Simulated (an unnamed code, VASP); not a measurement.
# LuH2: VASP beside the unnamed code

```
Lu H
1.0
     0.00000    2.49460    2.49460
     2.49460    0.00000    2.49460
     2.49460    2.49460    0.00000
Lu H
1 2
Direct
  0.84250 0.05250 0.05250
  0.40750 0.19750 0.19750
  0.75000 0.75000 0.75000
```

Change from the starting cell: shortest bond scaled by 0.58, PAW files.

Alike in both runs: task electric field gradients; functional r2SCAN; k mesh 10 × 10 × 10; occupations fermi-dirac, width 0.05 eV; no spin polarisation.

```csv
,VASP,unnamed code
version,VASP 6.6.1,unnamed code
potentials or method,"VASP PAW PBE potentials, release 64 (Lu, H)","PAW with the unnamed code's default frozen-core files, scalar-relativistic"
plane-wave cutoff (eV),520,500
valence electrons in the cell,27,27
```

The unnamed code gave:

* pressure (GPa): 39.4
* traceless stress, the component that is largest in VASP (GPa): -40.56
* rms of the force components (eV/Å): 9.881
* size of Vzz on the site where it differs most (V/Å²): 39.5

Question: What did VASP give for the same quantities?

Answer: Pressure (GPa): 43.0; traceless stress, the component that is largest in VASP (GPa): -43.84; rms of the force components (eV/Å): 10.614; size of Vzz on the site where it differs most (V/Å²): 128.6.

VASP's potentials were made for PBE, not for r2SCAN. Atom by atom the forces differ by 0.733 eV/Å (rms over components). Both programs put the cell under a high pressure, so it lies far from rest at this level. The functional is the same, so the differences come from potentials, cutoffs and numerics.

Neither program's run includes spin-orbit coupling.

Run times:

- unnamed code: 18 s of wall time on 1 thread of an Intel Xeon Platinum 8375C (Ice Lake), started by `dft run input.yaml --threads 1 --pin off --max-ram 3072MiB --backend cpu --events-out ev --progress --plain --runs-dir out`.

Each time is that of a single run on a host shared with other jobs, which can slow it. A time includes anything else that the run computed. The unnamed code was a development build.
